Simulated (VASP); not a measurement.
KC:

```xyz
2
Lattice="3.4950 0.0000 0.0000 0.0000 3.4950 0.0000 0.0000 0.0000 4.5946" Properties=species:S:1:pos:R:3 pbc="T T T"
K     0.0000    0.0000    0.0000
C     0.0000    0.0000    2.2973
```

The cell was generated, and may not be a known phase.

| Quantity | Value |
| --- | --- |
| Program | VASP 6.6.1 |
| Task | relaxation of cell and atoms |
| Functional | PBE |
| Potentials or basis | VASP PAW PBE potentials, release 64 (K_sv, C) |
| Cutoff | 600 eV |
| k mesh | 6 × 6 × 4 |
| Occupations | gaussian, width 0.2 eV |
| Spin | no spin polarisation |

At the start: pressure 4.0 GPa; volume 28.06 Å³/atom.

Problem. How do energy, volume and symmetry change on relaxing?

Solution. Over 11 steps the energy falls by 232.5 meV/atom and the volume is 24.36 Å³/atom (-13.2 %); space group P4/mmm (No. 123, to 0.1 Å) before and after.

The path:
```tsv
step	energy change (eV)	largest force (eV/Å)	pressure (GPa)	volume (Å³)
1	0.0000	0.0000	3.97	56.12
2	-0.3879	0.0000	-0.80	61.54
3	-0.3896	0.0000	-1.02	61.90
4	-0.3896	0.0000	-1.08	62.01
5	-0.4042	0.0000	-1.06	60.28
6	-0.4412	0.0000	-0.89	55.25
7	-0.4548	0.0000	0.28	45.87
8	-0.4631	0.0000	-0.44	50.06
9	-0.4639	0.0000	-0.32	49.16
10	-0.4636	0.0000	0.33	48.20
11	-0.4650	0.0000	-0.03	48.72
```

Final structure:
```
CELL_PARAMETERS angstrom
3.06196 0.00000 0.00000
0.00000 3.06196 0.00000
0.00000 0.00000 5.19599
ATOMIC_POSITIONS crystal
K 0.00000 0.00000 0.00000
C 0.00000 0.00000 0.50000
```

Caveat: an odd number of electrons without spin polarisation forces a metal; a magnetic or distorted state may lie lower.

Run time: the PBE cell relaxation behind this (2 atoms in its input) needed 2.4 min on one MPI rank of Intel Xeon 8481C. Launch command: `mpirun -np 1 vasp_std > vasp.out`. The host was shared with other jobs, which can slow a run.
